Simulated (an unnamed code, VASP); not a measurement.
## Two plane-wave programs on Ru

INCAR

```
SYSTEM = Ru
PREC = Accurate
ENCUT = 520
EDIFF = 1E-7
ISMEAR = 0
SIGMA = 0.15
LREAL = .FALSE.
LASPH = .TRUE.
NELM = 100
ALGO = Fast
ISIF = 2
LWAVE = .FALSE.
LCHARG = .FALSE.
GGA = PS
NBANDS = 21
```

KPOINTS

```
regular mesh
0
G
  18 18 10
  0 0 0
```

POSCAR

```
Ru
1.0
    2.5820973631      0.0000000000      0.0000000000
   -1.2910486816      2.2361619115      0.0000000000
    0.0000000000      0.0000000000      4.2523798378
Ru
2
Direct
    0.3433576522      0.6867153044      0.2500000000
    0.6566423478      0.3132846956      0.7500000000
```

Input for the unnamed code:

```yaml
crystal:
  lattice:
    - [2.5820973631, 0.0, 0.0]
    - [-1.2910486816, 2.2361619115, 0.0]
    - [0.0, 0.0, 4.2523798378]
  atoms:
    - { symbol: Ru, position: [0.3433576522, 0.6867153044, 0.25] }
    - { symbol: Ru, position: [0.6566423478, 0.3132846956, 0.75] }
basis:
  ecutwfc: 420
kpoints:
  mp_grid: { grid: [18, 18, 10] }
hamiltonian:
  xc: pbesol
  pseudopotentials: { kind: paw, paw: { folder: soft_1 } }
scf:
  occupations: { method: gaussian, width: 0.15 }
output:
  forces: true
  stress: true
  eigenvalues: true
```

Change from the starting cell: mode 5 frozen in at +0.047 Å, equal normal strain along x and y -0.0400.

Alike in both runs: task single point; functional PBEsol; k mesh 18 × 18 × 10; occupations gaussian, width 0.15 eV; no spin polarisation.

|  | VASP | unnamed code |
| --- | --- | --- |
| version | VASP 6.6.1 | unnamed code |
| potentials or method | VASP PAW PBE potentials, release 64 (Ru_pv) | scalar-relativistic, plane waves, PAW |
| plane-wave cutoff (eV) | 520 | 420 |
| valence electrons in the cell | 28 | 32 |

The unnamed code gave:

* gap on the k mesh at the Fermi level (eV): none
* pressure (GPa): 35.1
* traceless stress, the component that is largest in VASP (GPa): -15.89
* rms of the force components (eV/Å): 0.445

Problem. What did VASP give for the same quantities?

Solution. gap on the k mesh at the Fermi level (eV): none; pressure (GPa): 35.1; traceless stress, the component that is largest in VASP (GPa): -15.88; rms of the force components (eV/Å): 0.445.

VASP's potentials were made for PBE, not for PBEsol, and the unnamed code warns of the same on its side. Atom by atom the forces differ by 0.001 eV/Å (rms over components). A gap of «none» marks a metal or a gap that the smearing closes. Both programs put the cell under a high pressure, so it lies far from rest at this level. The functional is the same, so the differences come from potentials, cutoffs and numerics. VASP's potentials hold 28 valence electrons a cell and the unnamed code's 32, so a difference there can come from the potentials and not from the codes.

Run times:

- unnamed code: 6 s of wall time on 1 thread of an Intel Xeon 6975P-C (Granite Rapids), started by `dft run input.yaml --threads 1 --pin off --max-ram 2048MiB --backend cpu --events-out ev --progress --plain --runs-dir out`.

Each run was timed once on a shared host, so it is rough. A time includes anything else that the run computed. The unnamed code was a development build. These times show the scale of the cost.
